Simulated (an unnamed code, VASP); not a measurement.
**Al in VASP and in the unnamed code**

```xyz
1
Lattice="0.0000 2.0810 1.9145 2.0810 0.0000 1.9145 2.0810 2.0810 0.0000" Properties=species:S:1:pos:R:3 pbc="T T T"
Al    0.0000    0.0000    0.0000
```

Alike in both runs: task single point; functional r2SCAN; k mesh 22 × 22 × 22; occupations gaussian, width 0.2 eV; no spin polarisation.

|  | VASP | unnamed code |
| --- | --- | --- |
| version | VASP 6.6.1 | unnamed code |
| potentials or method | VASP PAW PBE potentials, release 64 (Al) | scalar-relativistic, plane waves, PAW |
| plane-wave cutoff (eV) | 520 | 500 |
| valence electrons in the cell | 3 | 3 |

|  | VASP | unnamed code | unnamed code less VASP |
| --- | --- | --- | --- |
| gap on the k mesh at the Fermi level (eV) | none | none | - |
| pressure (GPa) | -3.2 | -2.9 | +0.29 |
| traceless stress, the component that is largest in VASP (GPa) | 3.40 | 3.41 | +0.002 |

VASP's potentials were made for PBE, not for r2SCAN. A gap of «none» marks a metal or a gap that the smearing closes.

Cost of the runs:

|  | VASP | unnamed code |
| --- | --- | --- |
| wall time | not given | 15 s |
| run on | 1 core | 1 thread |
| processor | AMD EPYC 9R45 (Zen 5) | Intel Xeon at 2.5 GHz (Skylake/Cascade Lake) |
| launch command | `mpirun -np 1 vasp_std > vasp.out` | `dft run input.yaml --threads 1 --pin off --max-ram 2560MiB --backend cpu --events-out ev --progress --plain --runs-dir out` |

Each run was timed once on a shared host, so it is rough. A time includes anything else that the run computed. The unnamed code was a development build.
